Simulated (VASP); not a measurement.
# DyMgF (I4/mmm) in VASP: single point with PBE

Aim: the single point of DyMgF with PBE.

All numbers are computed with VASP 6.6.1; they aren't measurements. Logs are shortened: lines on timing, memory, paths and dates and some standing lists are left out, and cuts for length are marked.

**1. The cell of the first run**

Symmetry: I4/mmm, No. 139, tetragonal system. Conventional cell: a = 3.884 Å, b = 3.884 Å, c = 17.404 Å, α = 90.00°, β = 90.00°, γ = 90.00°. Dy (site symmetry 4mm) has 5 F at 2.16 to 2.96 Å within 3.0 Å. Within 3.6 Å of Mg (site symmetry mmm) lie 4 Mg at 2.75 Å and 4 Dy at 3.34 Å. F (site symmetry 4mm) has 5 Dy at 2.16 to 2.96 Å and 4 F at 2.94 Å within 3.0 Å.

The cell was generated, and may not be a known phase.

**2. Single point, PBE**

Contents of INCAR:

```
SYSTEM = DyMgF
PREC = Accurate
ENCUT = 600
EDIFF = 1E-6
ISMEAR = 0
SIGMA = 0.2
LREAL = .FALSE.
LASPH = .TRUE.
NELM = 200
ALGO = Normal
ISIF = 2
LWAVE = .FALSE.
LCHARG = .FALSE.
GGA = PE
NBANDS = 27
GGA_COMPAT = .FALSE.
LMAXMIX = 6
```

Contents of KPOINTS:

```
regular mesh
0
G
  6 6 6
  0 0 0
```

Contents of POSCAR:

```
DyMgF
1.0
   -1.9417962636      1.9417962636      8.7018828795
    1.9417962636     -1.9417962636      8.7018828795
    1.9417962636      1.9417962636     -8.7018828795
Dy Mg F
2 2 2
Direct
    0.3440154830      0.3440154830      0.0000000000
    0.6559845170      0.6559845170      0.0000000000
    0.0000000000      0.5000000000      0.5000000000
    0.5000000000      0.0000000000      0.5000000000
    0.2196371406      0.2196371406      0.0000000000
    0.7803628594      0.7803628594      0.0000000000
```

Potentials or basis: VASP PAW PBE potentials, release 64 (Dy_3, Mg, F), 4f in core.

Started as:

```sh
> cat potpaw_PBE.64/Dy_3/POTCAR potpaw_PBE.64/Mg/POTCAR potpaw_PBE.64/F/POTCAR > POTCAR
> mpirun -np 1 vasp_std > vasp.out
```

OUTCAR:

```text
SYSTEM = DyMgF
   PREC = Accurate
   ENCUT = 600
   EDIFF = 1E-6
   ISMEAR = 0
   LREAL = .FALSE.
   LASPH = .TRUE.
   NELM = 200
   ISIF = 2
   GGA = PE

 ion  position               nearest neighbor table
   1  0.344  0.344  0.000-   5 2.16   3 3.34   4 3.34   4 3.34   3 3.34
   2  0.656  0.656  0.000-   6 2.16   4 3.34   3 3.34   4 3.34   3 3.34
   3  0.000  0.500  0.500-   4 2.75   4 2.75   4 2.75   4 2.75   2 3.34   1 3.34   1 3.34   2 3.34

   4  0.500  0.000  0.500-   3 2.75   3 2.75   3 2.75   3 2.75   2 3.34   1 3.34   2 3.34   1 3.34

   5  0.220  0.220  0.000-   1 2.16
   6  0.780  0.780  0.000-   2 2.16

  LATTYP: Found a body centered tetragonal cell.
 ALAT       =     3.8835925272
 C/A-ratio  =     4.4813573095

  Lattice vectors:

 A1 = (  -1.9417962636,   1.9417962636,   8.7018828795)
 A2 = (   1.9417962636,  -1.9417962636,   8.7018828795)
 A3 = (   1.9417962636,   1.9417962636,  -8.7018828795)

Analysis of symmetry for initial positions (statically):
=====================================================================
 Subroutine PRICEL returns:
 Original cell was already a primitive cell.

 Routine SETGRP: Setting up the symmetry group for a
 body centered tetragonal supercell.

 Subroutine GETGRP returns: Found 16 space group operations
 (whereof 16 operations were pure point group operations)
 out of a pool of 16 trial point group operations.

The static configuration has the point symmetry D_4h.

Analysis of symmetry for dynamics (positions and initial velocities):
=====================================================================
 Subroutine PRICEL returns:
 Original cell was already a primitive cell.

 Routine SETGRP: Setting up the symmetry group for a
 body centered tetragonal supercell.

 Subroutine GETGRP returns: Found 16 space group operations
 (whereof 16 operations were pure point group operations)
 out of a pool of 16 trial point group operations.

The dynamic configuration has the point symmetry D_4h.

 Subroutine INISYM returns: Found 16 space group operations
 (whereof 16 operations are pure point group operations),
 and found     1 'primitive' translations

----------------------------------------------------------------------------------------

                                     Primitive cell

  volume of cell :     131.2443

  direct lattice vectors                    reciprocal lattice vectors
    -1.941796264  1.941796264  8.701882879     0.000000000  0.257493543  0.057458829
     1.941796264 -1.941796264  8.701882879     0.257493543  0.000000000  0.057458829
     1.941796264  1.941796264 -8.701882879     0.257493543  0.257493543  0.000000000

  length of vectors
     9.124906088  9.124906088  9.124906088     0.263826537  0.263826537  0.364150861

  position of ions in fractional coordinates (direct lattice)
     0.344015483  0.344015483  0.000000000
     0.655984517  0.655984517  0.000000000
     0.000000000  0.500000000  0.500000000
     0.500000000  0.000000000  0.500000000
     0.219637141  0.219637141  0.000000000
     0.780362859  0.780362859  0.000000000

  ion indices of the primitive-cell ions
   primitive index   ion index
                 1           1
                 2           2
                 3           3
                 4           4
                 5           5
                 6           6

----------------------------------------------------------------------------------------

 KPOINTS: regular mesh

Automatic generation of k-mesh.
 Grid dimensions read from file:
 generate k-points for:    6    6    6

 Generating k-lattice:

  Cartesian coordinates                     Fractional coordinates (reciprocal lattice)
     0.000000000  0.042915591  0.009576471     0.166666667  0.000000000  0.000000000
     0.042915591  0.000000000  0.009576471     0.000000000  0.166666667  0.000000000
     0.042915591  0.042915591  0.000000000     0.000000000  0.000000000  0.166666667

  Length of vectors
     0.043971090  0.043971090  0.060691810

  Shift w.r.t. Gamma in fractional coordinates (k-lattice)
     0.000000000  0.000000000  0.000000000

 Subroutine IBZKPT returns following result:
 ===========================================

 Found     30 irreducible k-points:

 Following reciprocal coordinates:
            Coordinates               Weight
  0.000000  0.000000  0.000000      1.000000
  0.166667  0.000000 -0.000000      8.000000
  0.333333  0.000000 -0.000000      8.000000
  0.500000  0.000000 -0.000000      4.000000
  0.166667  0.166667 -0.000000      8.000000
  0.333333  0.166667 -0.000000     16.000000
[... 16 lines left out ...]
 -0.333333 -0.333333  0.166667      8.000000
 -0.166667 -0.333333  0.166667      8.000000
 [... further k-points ...]
   k-points           NKPTS =     30   k-points in BZ     NKDIM =     30   number of bands    NBANDS=     27
   number of dos      NEDOS =    301   number of ions     NIONS =      6
   total plane-waves  NPLWV = 512000
   dimension x,y,z NGX =    80 NGY =   80 NGZ =   80
   dimension x,y,z NGXF=   160 NGYF=  160 NGZF=  160
   ions per type =               2   2   2
   NGX,Y,Z   is equivalent  to a cutoff of  14.58, 14.58, 14.58 a.u.
   NGXF,Y,Z  is equivalent  to a cutoff of  29.15, 29.15, 29.15 a.u.
 SYSTEM =  DyMgF
   PREC   = accura    normal or accurate (medium, high low for compatibility)
   ISTART =      0    job   : 0-new  1-cont  2-samecut
   ICHARG =      2    charge: 1-file 2-atom 10-const
   ISPIN  =      1    spin polarized calculation?
   LNONCOLLINEAR =      F non collinear calculations
   LSORBIT =      F    spin-orbit coupling
   LASPH  =      T    aspherical Exc in radial PAW
   ENCUT  =  600.0 eV  44.10 Ry    6.64 a.u.  18.22 18.22 18.22*2*pi/ulx,y,z
   NELM   =    200;   NELMIN=  2; NELMDL= -5     # of ELM steps
   EDIFF  = 0.1E-05   stopping-criterion for ELM
   LREAL  =      F    real-space projection
   EDIFFG = 0.1E-04   stopping-criterion for IOM
   NSW    =      0    number of steps for IOM
   IBRION =     -1    ionic relax: 0-MD 1-quasi-New 2-CG
   NFREE  =      0    steps in history (QN), initial steepest desc. (CG)
   ISIF   =      2    stress and relaxation
   ISYM   =      2    0-nonsym 1-usesym 2-fastsym
   POTIM  = 0.5000    time-step for ionic-motion
   TEBEG  =    0.0;   TEEND  =   0.0 temperature during run
   PSTRESS=    0.0 pullay stress
   NELECT =      36.0000    total number of electrons
   NUPDOWN=      -1.0000    fix difference up-down
   EMIN   =  10.00;   EMAX   =-10.00  energy-range for DOS
   EFERMI =   0.00;   METHOD = LEGACY
   ISMEAR =     0;   SIGMA  =   0.20  broadening in eV -4-tet -1-fermi 0-gaus
   EFERMI_NEDOS =   21; number of points for ismear=-14 and -15
   IALGO  =     38    algorithm
   IMIX   =      4    mixing-type and parameters
     AMIX     =   0.40;   BMIX     =  1.00
     AMIX_MAG =   1.60;   BMIX_MAG =  1.00
  volume/ion in A,a.u.               =      21.87       147.61
  Fermi-wavevector in a.u.,A,eV,Ry     =   1.063691  2.010085 15.394156  1.131439
  Thomas-Fermi vector in A             =   2.199184
   LORBIT       =      0    0 simple, 1 ext, 2 COOP (PROOUT), +10 PAW based schemes
   GGA     = PE    functional components
   LHFCALC =     F    Hartree Fock is set to
   AEXX    =    0.0000 exact exchange contribution
   IVDW    =     0    specifies the selected vdW correction
   LEPSILON=     F    determine dielectric tensor
   LRPA    =     F    only Hartree local field effects (RPA)
 non-spin polarized calculation
 Gauss-broadening in eV      SIGMA  =   0.20
  energy-cutoff  :      600.00
  volume of cell :      131.24
 maximum number of plane-waves:      4411
 NGX is ok and might be reduce to    80
   NGX = 37   NGY = 37   NGZ = 37

 number of electron      36.0000000 magnetization

 Free energy of the ion-electron system (eV)
  ---------------------------------------------------
  ext. energy  EPLUGINS =         0.00000000
  ---------------------------------------------------
  free energy    TOTEN  =       -23.72977962 eV

  energy without entropy =      -23.62664866  energy(sigma->0) =      -23.67821414

 E-fermi :   3.1210     XC(G=0):  -9.1724

 val. band max:        3.1068809039   @ k =  -0.3333   0.3333   0.3333
 cond. band min:       3.1872005005   @ k =  -0.3333   0.5000   0.3333
 fundamental gap:      0.0803195965
 Fermi energy:         3.1210474100

 k-point     1 :       0.0000    0.0000    0.0000
  band No.  band energies     occupation
      1     -23.1085      2.00000
      2     -22.6023      2.00000
      3     -21.3079      2.00000
      4     -21.3079      2.00000
      5     -21.2877      2.00000
      6     -21.2877      2.00000
[... 19 lines left out ...]
     26       6.2137      0.00000
     27       6.5174      0.00000

 k-point     2 :       0.1667    0.0000   -0.0000
  band No.  band energies     occupation
      1     -23.0802      2.00000
      2     -22.6447      2.00000
      3     -21.3392      2.00000
      4     -21.3236      2.00000
      5     -21.3033      2.00000
      6     -21.2859      2.00000
[... 19 lines left out ...]
     26       6.2048      0.00000
     27       6.4038      0.00000

 k-point     3 :       0.3333    0.0000   -0.0000
  band No.  band energies     occupation
      1     -23.0008      2.00000
      2     -22.7528      2.00000
      3     -21.3969      2.00000
      4     -21.3907      2.00000
      5     -21.2933      2.00000
      6     -21.2832      2.00000
[... 594 lines left out ...]
      1     -23.0523      2.00000
      2     -22.6763      2.00000
      3     -21.3405      2.00000
      4     -21.3307      2.00000
      5     -21.3252      2.00000
      6     -21.3174      2.00000
[... 19 lines left out ...]
     26       6.0798      0.00000
     27       6.0950      0.00000

 k-point    24 :      -0.1667   -0.3333    0.1667
  band No.  band energies     occupation
      1     -23.0800      2.00000
      2     -22.6449      2.00000
      3     -21.3392      2.00000
      4     -21.3235      2.00000
      5     -21.3034      2.00000
      6     -21.2859      2.00000
[... 19 lines left out ...]
     26       6.2163      0.00000
     27       6.3745      0.00000

 [... further k-points ...]

------------------------ aborting loop because EDIFF is reached ----------------------------------------

  FORCE on cell =-STRESS in cart. coord.  units (eV):
  Direction    XX          YY          ZZ          XY          YZ          ZX
  --------------------------------------------------------------------------------------
  -------------------------------------------------------------------------------------
  Total       -0.0335271     -0.0335271      0.9753478      0.0000000      0.0000000      0.0000000
  in kB       -0.4092853     -0.4092853     11.9066486      0.0000000      0.0000000      0.0000000
  external PRESSURE =       3.6960260 kB  Pullay stress =       0.0000000 kB

 VOLUME and BASIS-vectors are now :
 -----------------------------------------------------------------------------
  energy-cutoff  :      600.00
  volume of cell :      131.24
      direct lattice vectors                 reciprocal lattice vectors
    -1.941796264  1.941796264  8.701882879     0.000000000  0.257493543  0.057458829
     1.941796264 -1.941796264  8.701882879     0.257493543  0.000000000  0.057458829
     1.941796264  1.941796264 -8.701882879     0.257493543  0.257493543  0.000000000

 POSITION                                       TOTAL-FORCE (eV/Angst)
 -----------------------------------------------------------------------------------
      0.00000      0.00000      5.98716        -0.000000     -0.000000      0.140867
      0.00000      0.00000     11.41660         0.000000      0.000000     -0.140867
      1.94180      0.00000      0.00000         0.000000      0.000000     -0.000000
      0.00000      1.94180      0.00000         0.000000      0.000000     -0.000000
      0.00000      0.00000      3.82251        -0.000000     -0.000000     -0.200736
      0.00000      0.00000     13.58125        -0.000000     -0.000000      0.200736
 -----------------------------------------------------------------------------------
    total drift:                               -0.000000     -0.000000      0.000000

  FREE ENERGIE OF THE ION-ELECTRON SYSTEM (eV)
  ---------------------------------------------------
  free  energy   TOTEN  =       -23.7297796152 eV

  energy  without entropy=      -23.6266486622  energy(sigma->0) =      -23.67821414
```

Wall time 5.8 min (1 thread of Intel Xeon 6975P-C (Granite Rapids), shared host); peak memory 1 GiB.

Results:

```
Free energy            : -23.7298 eV
Pressure               : 0.4 GPa
Largest force          : 0.201 eV/Å
Band gap on the k mesh : zero (bands 18 and 19 overlap by 0.34 eV)
```

Forces on the atoms (eV/Å):
```
Dy   0.000  0.000  0.141
Dy   0.000  0.000 -0.141
Mg   0.000  0.000  0.000
Mg   0.000  0.000  0.000
F    0.000  0.000 -0.201
F    0.000  0.000  0.201
```

Stress tensor (GPa, compression positive):
```
-0.04  0.00  0.00
 0.00 -0.04  0.00
 0.00  0.00  1.19
```

Levels at points of the mesh, in eV from the Fermi level:
| k point | band 15 | band 16 | band 17 | band 18 | band 19 | band 20 | band 21 | band 22 |
| --- | --- | --- | --- | --- | --- | --- | --- | --- |
| (0.00, 0.00, 0.00) | -5.88 | -2.29 | -1.14 | -0.59 | -0.15 | 1.02 | 1.69 | 1.69 |
| (0.50, 0.00, 0.00) | -3.57 | -3.40 | -0.85 | -0.66 | 0.13 | 1.65 | 2.08 | 2.24 |
| (0.50, 0.50, 0.00) | -1.71 | -1.35 | -1.33 | -1.20 | 0.39 | 0.45 | 0.45 | 1.77 |
| (0.50, 0.50, 0.50) | -5.48 | -2.96 | -0.64 | -0.59 | -0.07 | 0.78 | 1.69 | 1.69 |

Caveat: spin-orbit coupling is left out, which moves the levels of the heavy elements; the 4f electrons are frozen in the core, so they carry no moment and show no levels; the run has no spin polarisation. With open d or f shells a metallic result of PBE can be an artefact of self-interaction; +U or a hybrid may open a gap.

The gap in the log of VASP goes by the Fermi energy; the results here count the filled bands.